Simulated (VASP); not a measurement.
Set up this calculation in VASP 6.6.1, as the native input.

- Task: G0W0 quasiparticle levels
- Functional: PBE
- Potentials or basis: VASP PAW PBE potentials, release 64 (Zr_sv_GW, S_GW)
- Cutoff: 500 eV
- k mesh: 6 × 6 × 2
- Occupations: gaussian, width 0.01 eV
- Spin: no spin polarisation
- Dipole correction: no
- GW scheme: G0W0
- GW iterations: 1
- Cutoff of the response function: 140
- Frequency points: 96
- Empty bands: 257
- Further INCAR settings: ALGO = EVGW0; EDIFF = 1e-08; NBANDS = 269

Crystal: ZrS2.

```
Zr S
1.0
     3.67440    0.00000    0.00000
    -1.83720    3.18212    0.00000
     0.00000    0.00000    5.85686
Zr S
1 2
Direct
  0.00000 0.00000 0.00000
  0.33333 0.66667 0.24623
  0.66667 0.33333 0.75377
```

These files were run (other wordings do the same):

POSCAR

```
ZrS2
1.0
    3.6743990845      0.0000000000      0.0000000000
   -1.8371995423      3.1821229508      0.0000000000
    0.0000000000      0.0000000000      5.8568562691
Zr S
1 2
Direct
    0.0000000000      0.0000000000      0.0000000000
    0.3333333333      0.6666666667      0.2462324601
    0.6666666667      0.3333333333      0.7537675399
```

INCAR.step1

```
SYSTEM = ZrS2
PREC = Accurate
ENCUT = 500
EDIFF = 1E-8
ISMEAR = 0
SIGMA = 0.01
LREAL = .False.
LASPH = .True.
NELM = 100
ALGO = Normal
LWAVE = .True.
LCHARG = .False.
GGA = PE
```

INCAR.step2

```
SYSTEM = ZrS2
PREC = Accurate
ENCUT = 500
EDIFF = 1E-8
ISMEAR = 0
SIGMA = 0.01
LREAL = .False.
LASPH = .True.
NELM = 1
ALGO = Exact
LWAVE = .True.
LCHARG = .False.
GGA = PE
NBANDS = 269
LOPTICS = .True.
ISTART = 1
```

INCAR.step3

```
SYSTEM = ZrS2
PREC = Accurate
ENCUT = 500
EDIFF = 1E-8
ISMEAR = 0
SIGMA = 0.01
LREAL = .False.
LASPH = .True.
ALGO = EVGW0
LWAVE = .False.
LCHARG = .False.
GGA = PE
NELMGW = 1
NBANDS = 269
ENCUTGW = 140.0
NOMEGA = 96
PRECFOCK = Fast
ISTART = 1
NBANDSGW = 20
OMEGAMAX = 20
```

KPOINTS

```
Automatic mesh
0
Gamma
  6 6 2
  0 0 0
```

Potentials or basis: VASP PAW PBE potentials, release 64 (Zr_sv_GW, S_GW).

Launch:

```bash
$ cat potpaw_PBE.64/Zr_sv_GW/POTCAR potpaw_PBE.64/S_GW/POTCAR > POTCAR
$ cp INCAR.step1 INCAR
$ mpirun -np 1 vasp_std > vasp.out
$ cp INCAR.step2 INCAR
$ mpirun -np 1 vasp_std > vasp.out
$ cp INCAR.step3 INCAR
$ mpirun -np 1 vasp_std > vasp.out
```

Results of the run:

```json
{"Quasiparticle gap": "1.77 eV", "Least direct quasiparticle gap": "2.52 eV", "Band gap of the starting levels on the mesh": "0.88 eV", "Least direct gap of the starting levels on the mesh": "1.49 eV"}
```

Caveat: the k points lie up to 0.54 Å⁻¹ apart; bands, screening cutoff and mesh are small and nothing is extrapolated, so the quasiparticle values aren't converged.

Wall time 19 min on 1 thread of Intel(R) Xeon(R) 6975P-C (Granite Rapids), with other jobs on the host, peak memory 1.3 GiB.
